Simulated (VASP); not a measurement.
Write the native input for VASP 6.6.1 that does the following.

```yaml
Task: single point
Functional: PBE
Potentials_or_basis: VASP PAW PBE potentials, release 64 (Sc_sv, Be, Te)
Cutoff: 520 eV
k_mesh: 6 × 6 × 2
Occupations: gaussian, width 0.1 eV
Spin: no spin polarisation
Dipole_correction: no
Further_INCAR_settings: ALGO = Normal; EDIFF = 1e-06; NBANDS = 33
```

The structure of Sc2BeTe4 lies in POSCAR:

```
Sc2BeTe4
1.0
    4.4778605141      0.0000000000      0.0000000000
   -2.2389302571      3.8779409598      0.0000000000
    0.0000000000      0.0000000000     13.3353552944
Sc Be Te
2 1 4
Direct
    0.3333333333      0.6666666667      0.5000000000
    0.3333333333      0.6666666667      0.0000000000
    0.6666666667      0.3333333333      0.5000000000
    0.6666666667      0.3333333333      0.1134691565
    0.6666666667      0.3333333333      0.8865308435
    0.3333333333      0.6666666667      0.3018458677
    0.3333333333      0.6666666667      0.6981541323
```

The cell was generated, and may not be a known phase.

These files were run (other wordings do the same):

INCAR

```
SYSTEM = Sc2BeTe4
PREC = Accurate
ENCUT = 520
EDIFF = 1E-6
ISMEAR = 0
SIGMA = 0.1
LREAL = .FALSE.
LASPH = .TRUE.
NELM = 80
ALGO = Normal
ISIF = 2
LWAVE = .FALSE.
LCHARG = .FALSE.
GGA = PE
NBANDS = 33
```

KPOINTS

```
Automatic mesh
0
G
  6 6 2
  0 0 0
```

Potentials or basis: VASP PAW PBE potentials, release 64 (Sc_sv, Be, Te).

Command:

```console
$ cat potpaw_PBE.64/Sc_sv/POTCAR potpaw_PBE.64/Be/POTCAR potpaw_PBE.64/Te/POTCAR > POTCAR
$ mpirun -np 1 vasp_std > vasp.out
```

Results of the run:

```
Pressure               : -0.1 GPa
Largest force          : 0.017 eV/Å
Band gap on the k mesh : zero (bands 24 and 25 overlap by 0.42 eV)
```

Caveat: semilocal functionals underestimate gaps, and a narrow one can read as zero; spin-orbit coupling is left out, which moves the levels of the heavy elements.

Run time: 3.5 min on 1 thread of Oxide Virtual Turin-like Processor, on a shared host, peak memory 0.37 GiB.
